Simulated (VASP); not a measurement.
Runs of VASP 6.6.1 on BP. The structure is that of space group Fdd2 (No. 43), or close to it. The cells are those of the table. 

```tsv
task	cell	k mesh	cutoff (eV)	smearing	gap on the mesh (eV)	pressure (GPa)	relaxed volume (Å³/atom)	largest force (eV/Å)
relaxation of cell and atoms	relaxed from a = 5.967, b = 4.479, c = 6.403 Å, angles 63.6, 42.3, 74.1°, 8 atoms	4 × 4 × 4	600	gaussian 0.1 eV	(a)	-0.1	(b)	0.04
single point	a = 6.308, b = 4.540, c = 6.305 Å, angles 68.9, 42.2, 68.9°, 8 atoms	4 × 4 × 4	520	gaussian 0.1 eV	1.17	-0.2	-	0.02
single point	a = 6.311, b = 4.537, c = 6.308 Å, angles 69.0, 42.1, 68.9°, 8 atoms	8 × 8 × 8	520	gaussian 0.02 eV	1.16	-0.2	-	0.03
relaxation of cell and atoms	relaxed from a = 6.308, b = 4.540, c = 6.305 Å, angles 68.9, 42.2, 68.9°, 8 atoms	8 × 8 × 8	600	gaussian 0.02 eV	1.16	0.0	13.96	0.01
```

Alike in all rows: level PBE; potentials or basis VASP PAW PBE potentials, release 64 (B, P); no spin polarisation.

Question: Fill in the values left out.

Answer: (a) 1.18; (b) 13.98.

A k mesh can miss the band edges.

Wall-clock times with 8 atoms in the input: PBE single point (2 runs), 29 s to 3 min each; PBE cell relaxation (2 runs), 7.7 to 10 min each. They ran on one MPI rank of Intel Xeon 6975P-C (Granite Rapids). The times give a sense of scale, and aren't a controlled comparison. The hosts were shared with other jobs, which can slow a run.
